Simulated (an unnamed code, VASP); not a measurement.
Two plane-wave programs on Ni2O

INCAR

```
PREC = Accurate
ENCUT = 600
EDIFF = 1E-6
ISMEAR = 0
SIGMA = 0.1
LREAL = F
LASPH = T
NELM = 150
ALGO = Normal
ISIF = 3
LWAVE = F
LCHARG = F
ISPIN = 2
MAGMOM = 1.08 1.08 0.39
LORBIT = 11
LMAXMIX = 4
GGA = PE
IBRION = 2
NSW = 90
EDIFFG = -0.04
```

KPOINTS

```
regular mesh
0
Gamma
  6 6 6
```

POSCAR

```
Ni2O
1.0
    0.0000000000      2.3642750049      2.3642750049
    2.3642750049      0.0000000000      2.3642750049
    2.3642750049      2.3642750049      0.0000000000
Ni O
2 1
Direct
    0.2500000000      0.2500000000      0.2500000000
    0.7500000000      0.7500000000      0.7500000000
    0.0000000000      0.0000000000      0.0000000000
```

Input for the unnamed code:

```yaml
crystal:
  lattice:
    - [0.0, 2.3642750049, 2.3642750049]
    - [2.3642750049, 0.0, 2.3642750049]
    - [2.3642750049, 2.3642750049, 0.0]
  atoms:
    - { symbol: Ni, position: [0.25, 0.25, 0.25], spin: 1.08 }
    - { symbol: Ni, position: [0.75, 0.75, 0.75], spin: 1.08 }
    - { symbol: O, position: [0.0, 0.0, 0.0], spin: 0.39 }
basis:
  ecutwfc: 420
kpoints:
  mp_grid: { grid: [6, 6, 6] }
hamiltonian:
  xc: pbe
scf:
  occupations: { method: gaussian, width: 0.1 }
  lower_state_search: "off"
output:
  forces: true
  stress: true
  eigenvalues: true
  populations: true
magnetization:
  spin_polarized: true
relax:
  adjacent_minimum: "off"
  f_tol: 0.04
  max_steps: 70
  cell: { stress_tol: 0.4 }
```

Alike in both runs: task relaxation of cell and atoms; functional PBE; k mesh 6 × 6 × 6; occupations gaussian, width 0.1 eV; collinear spin.

|  | VASP | unnamed code |
| --- | --- | --- |
| version | VASP 6.6.1 | unnamed code |
| potentials or method | VASP PAW PBE potentials, release 64 (Ni, O), cutoff 600 eV | scalar-relativistic, plane waves, PAW |
| valence electrons in the cell | 26 | 42 |

The unnamed code gave:

- gap on the k mesh at the Fermi level, each at its own relaxed structure (eV): none
- net moment per atom (μB): 0.84
- size of the moment on the site where the two differ most (μB): 1.08
- relaxed volume (Å³/atom): 10.72
- relaxed length of the cell vector where the two differ most in proportion (Å): 3.569

Question: What did VASP give for the same quantities?

Answer: gap on the k mesh at the Fermi level, each at its own relaxed structure (eV): none; net moment per atom (μB): 0.83; size of the moment on the site where the two differ most (μB): 1.05; relaxed volume (Å³/atom): 10.74; relaxed length of the cell vector where the two differ most in proportion (Å): 3.572.

Site moments also hang on the region over which each program counts them. A gap of «none» marks a metal or a gap that the smearing closes. VASP's potentials hold 26 valence electrons a cell and the unnamed code's 42, so a difference there can come from the potentials and not from the codes.

The k mesh is coarse, so the values compare programs but aren't converged. Noted on VASP's run: the volume moved by over 15 %.

Cost of the runs:

|  | unnamed code | VASP |
| --- | --- | --- |
| wall time | 16 s | not given |
| run on | 1 thread | 1 core |
| processor | Arm Neoverse V2 | AMD EPYC 9R45 (Zen 5) |
| launch command | `dft run input.yaml --threads 1 --pin off --max-ram 2560MiB --backend cpu --events-out ev --progress --plain --runs-dir out` | `mpirun -np 1 vasp_std > vasp.out` |

Each time is that of a single run on a shared host, so it is rough. The unnamed code's time covers its whole relaxation, of 8 steps. The unnamed code was a development build.
